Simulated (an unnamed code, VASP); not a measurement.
**Si2Ge2H: VASP beside the unnamed code**

```
Si Ge H
1.0
     7.84130    0.00000    0.00000
    -3.92065    6.79077    0.00000
     0.00000    0.00000   18.58801
Si Ge H
4 4 2
Direct
  0.16667 0.33333 0.24683
  0.16667 0.83333 0.24683
  0.66667 0.33333 0.24683
  0.66667 0.83333 0.24683
  0.33333 0.16667 0.21519
  0.33333 0.66667 0.21519
  0.83333 0.16667 0.21519
  0.83333 0.66667 0.21519
  0.68193 0.81807 0.33990
  0.81807 0.68193 0.33990
```

Alike in both runs: task single point; functional PBE; dispersion D3(BJ); k mesh 6 × 6 × 1; occupations gaussian, width 0.1 eV; no spin polarisation.

|  | VASP | unnamed code |
| --- | --- | --- |
| version | VASP 6.6.1 | unnamed code |
| potentials or method | VASP PAW PBE potentials, release 64 (Si, Ge_d, H) | scalar-relativistic, plane waves, PAW |
| plane-wave cutoff (eV) | 410 | 420 |
| valence electrons in the cell | 74 | 74 |

The unnamed code gave:

- gap on the k mesh at the Fermi level (eV): none
- rms of the force components (eV/Å): 0.705

**Question.** What did VASP give for the same quantities?

**Answer.** gap on the k mesh at the Fermi level (eV): none; rms of the force components (eV/Å): 0.703.

Atom by atom the forces differ by 0.005 eV/Å (rms over components). A gap of «none» marks a metal or a gap that the smearing closes.

Time and hardware:

- unnamed code: 28 s of wall time on 1 thread of an Intel Xeon 6975P-C (Granite Rapids), started by `dft run input.yaml --threads 1 --pin off --max-ram 3072MiB --backend cpu --events-out ev --progress --plain --runs-dir out`.

Each time is that of a single run on a shared host, so it is rough. A time includes anything else that the run computed. The unnamed code was a development build.
